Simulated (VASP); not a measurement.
Set up this calculation in VASP 6.6.1, as the native input.

```yaml
Task: single point
Functional: LDA
Potentials_or_basis: VASP PAW LDA potentials, release 64 (Al, Cu)
Cutoff: 600 eV
k_mesh: 3 × 3 × 4
Occupations: methfessel-paxton, width 0.1 eV
Spin: no spin polarisation
Dipole_correction: no
Further_INCAR_settings: ALGO = Normal; EDIFF = 1e-06; NBANDS = 46
```

The structure of Al2Cu lies in POSCAR:

```
Al2Cu
1.0
    6.0499377489      0.0000000000      0.0000000000
    0.0000000000      6.0499377489      0.0000000000
    0.0000000000      0.0000000000      4.8865949180
Al Cu
8 4
Direct
    0.1588127017      0.3411872983      0.0000000000
    0.6588127017      0.8411872983      0.5000000000
    0.1588127017      0.6588127017      0.5000000000
    0.6588127017      0.1588127017      0.0000000000
    0.3411872983      0.8411872983      0.0000000000
    0.8411872983      0.3411872983      0.5000000000
    0.3411872983      0.1588127017      0.5000000000
    0.8411872983      0.6588127017      0.0000000000
    0.0000000000      0.0000000000      0.7500000000
    0.5000000000      0.5000000000      0.2500000000
    0.0000000000      0.0000000000      0.2500000000
    0.5000000000      0.5000000000      0.7500000000
```

These files were run (other wordings do the same):

INCAR

```
  PREC = Accurate
  ENCUT = 600
  EDIFF = 1E-6
  ISMEAR = 1
  SIGMA = 0.1
  LREAL = False
  LASPH = True
  NELM = 120
  ALGO = Normal
  ISIF = 2
  LWAVE = False
  LCHARG = False
  NBANDS = 46
  GGA_COMPAT = False
```

KPOINTS

```
Automatic mesh
0
Gamma
  3 3 4
```

Potentials or basis: VASP PAW LDA potentials, release 64 (Al, Cu).

The run is started by

```sh
$ cat potpaw_LDA.64/Al/POTCAR potpaw_LDA.64/Cu/POTCAR > POTCAR
$ mpirun -np 1 vasp_std > vasp.out
```

Results of the run:

| Item | Value |
| --- | --- |
| Pressure | -5.6 GPa |
| Largest force | 0.119 eV/Å |
| Band gap on the k mesh | zero (bands 34 and 35 overlap by 1.15 eV) |

Caveat: the cell stands under tension.

It took 110 s on 1 thread of Intel(R) Xeon(R) Processor (Emerald Rapids) (shared host), peak memory 0.27 GiB.
